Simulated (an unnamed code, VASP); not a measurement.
**Two plane-wave programs on GeSO**

```
Ge O S
1.0
     3.15814    0.00000    0.00000
    -1.57907    2.73503    0.00000
     0.00000    0.00000   28.65269
Ge O S
1 1 1
Direct
  0.00000 0.00000 0.32002
  0.33333 0.66667 0.35167
  0.66667 0.33333 0.27063
```

Alike in both runs: task single point; functional r2SCAN; k mesh 12 × 12 × 1; no spin polarisation.

|  | VASP | unnamed code |
| --- | --- | --- |
| version | VASP 6.6.1 | unnamed code |
| potentials or method | VASP PAW PBE potentials, release 64 (Ge_d, O, S) | plane waves, PAW |
| plane-wave cutoff (eV) | 520 | 500 |
| occupations | gaussian, width 0.01 eV | fixed |
| valence electrons in the cell | 26 | 26 |

```csv
,VASP,unnamed code,unnamed code less VASP
gap on the k mesh at the Fermi level (eV),1.03,1.05,+0.016
rms of the force components (eV/Å),0.017,0.001,-0.0163
```

VASP's potentials were made for PBE, not for r2SCAN. Atom by atom the forces differ by 0.016 eV/Å (rms over components). The unnamed code's warnings: xc potential rough in thin density.

Cost of the runs:

|  | VASP | unnamed code |
| --- | --- | --- |
| wall time | not given | 6.8 s |
| run on | 1 core | 4 threads |
| processor | Intel Xeon Platinum 8259CL (Skylake/Cascade Lake) | Arm Neoverse V2 |
| launch command | `mpirun -np 1 vasp_std > vasp.out` | `dft run input.yaml --threads 4 --pin off --max-ram 5529MiB --backend cpu --events-out ev --progress --plain --runs-dir out` |

Each run was timed once on a shared host, so it is rough. A run may also have computed things that aren't shown. The unnamed code was a development build. These times show the scale of the cost.
